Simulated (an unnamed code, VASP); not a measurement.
# HgTe: VASP beside the unnamed code

```
Hg Te
1.0
     0.00000    3.11312    3.11312
     3.11312    0.00000    3.11312
     3.11312    3.11312    0.00000
Hg Te
1 1
Direct
  0.00000 0.00000 0.00000
  0.50000 0.50000 0.50000
```

Change from the starting cell: functional r2scan, volume scaled by 1.04, PAW files.

Alike in both runs: task electric field gradients; functional r2SCAN; k mesh 12 × 12 × 12; occupations fermi-dirac, width 0.08 eV; no spin polarisation.

|  | VASP | unnamed code |
| --- | --- | --- |
| version | VASP 6.6.1 | unnamed code |
| potentials or method | VASP PAW PBE potentials, release 64 (Hg, Te) | PAW with the unnamed code's default frozen-core files, scalar-relativistic |
| plane-wave cutoff (eV) | 440 | 500 |
| valence electrons in the cell | 18 | 36 |

The unnamed code gave:

```
pressure (GPa) : -2.8
```

Q: Estimate VASP's values.

A: Pressure (GPa): -2.7.

VASP's potentials were made for PBE, not for r2SCAN. With one functional, cell and mesh, what is left measures potentials, basis and numerics. VASP's potentials hold 18 valence electrons a cell and the unnamed code's 36, so a difference there can come from the potentials and not from the codes.

Neither program's run includes spin-orbit coupling.
